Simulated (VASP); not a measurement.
Al2GaP3:

```
CELL_PARAMETERS angstrom
6.44566 0.00000 0.00000
-3.22283 5.58211 0.00000
0.00000 0.00000 6.10824
ATOMIC_POSITIONS crystal
Al 0.00000 0.00000 0.00007
Al 0.66667 0.66667 0.50007
Al 0.33333 0.00000 0.50007
Al 0.00000 0.33333 0.50007
Ga 0.33333 0.66667 0.00007
Ga 0.66667 0.33333 0.00007
P 0.33333 0.66667 0.37493
P 0.00000 0.00000 0.37493
P 0.66667 0.33333 0.37493
P 0.66667 0.66667 0.87493
P 0.33333 0.00000 0.87493
P 0.00000 0.33333 0.87493
```

| Item | Value |
| --- | --- |
| Program | VASP 6.6.1 |
| Task | relaxation of cell and atoms |
| Functional | PBE |
| Potentials or basis | VASP PAW PBE potentials, release 64 (Al, Ga_d, P) |
| Cutoff | 600 eV |
| k mesh | 3 × 3 × 4 |
| Occupations | gaussian, width 0.1 eV |
| Spin | no spin polarisation |

At the start: pressure 13.9 GPa; volume 18.31 Å³/atom.

**Question.** How do energy, volume and symmetry change on relaxing?

**Answer.** Over 5 steps the energy falls by 98.7 meV/atom and the volume is 20.82 Å³/atom (+13.7 %); space group P31m (No. 157, to 0.1 Å) before and after.

The path:
```csv
step,energy change (eV),largest force (eV/Å),pressure (GPa),volume (Å³)
1,0.0000,0.0834,13.86,219.78
2,-0.7003,0.1109,-6.01,274.12
3,-1.1836,0.0679,-0.08,250.52
4,-1.1833,0.0670,0.16,249.88
5,-1.1841,0.0295,0.16,249.89
```

Final structure:
```yaml
crystal:
  lattice:
    - [6.72387, 0.00000, 0.00000]
    - [-3.36194, 5.82304, 0.00000]
    - [0.00000, 0.00000, 6.38238]
  atoms:
    - { symbol: Al, position: [0.00000, 0.00000, 0.00045] }
    - { symbol: Al, position: [0.66658, 0.66658, 0.49984] }
    - { symbol: Al, position: [0.33342, 0.00000, 0.49984] }
    - { symbol: Al, position: [0.00000, 0.33342, 0.49984] }
    - { symbol: Ga, position: [0.33333, 0.66667, 0.00062] }
    - { symbol: Ga, position: [0.66667, 0.33333, 0.00062] }
    - { symbol: P, position: [0.33333, 0.66667, 0.37543] }
    - { symbol: P, position: [0.00000, 0.00000, 0.37478] }
    - { symbol: P, position: [0.66667, 0.33333, 0.37543] }
    - { symbol: P, position: [0.66687, 0.66687, 0.87438] }
    - { symbol: P, position: [0.33313, 0.00000, 0.87438] }
    - { symbol: P, position: [0.00000, 0.33313, 0.87438] }
```

Run time: the PBE cell relaxation behind this (12 atoms in its input) took 7.1 min of wall time on one MPI rank of AMD EPYC 7R13 (Zen 3). Command: `mpirun -np 1 vasp_std > vasp.out`. The host was shared with other jobs, which can slow a run.
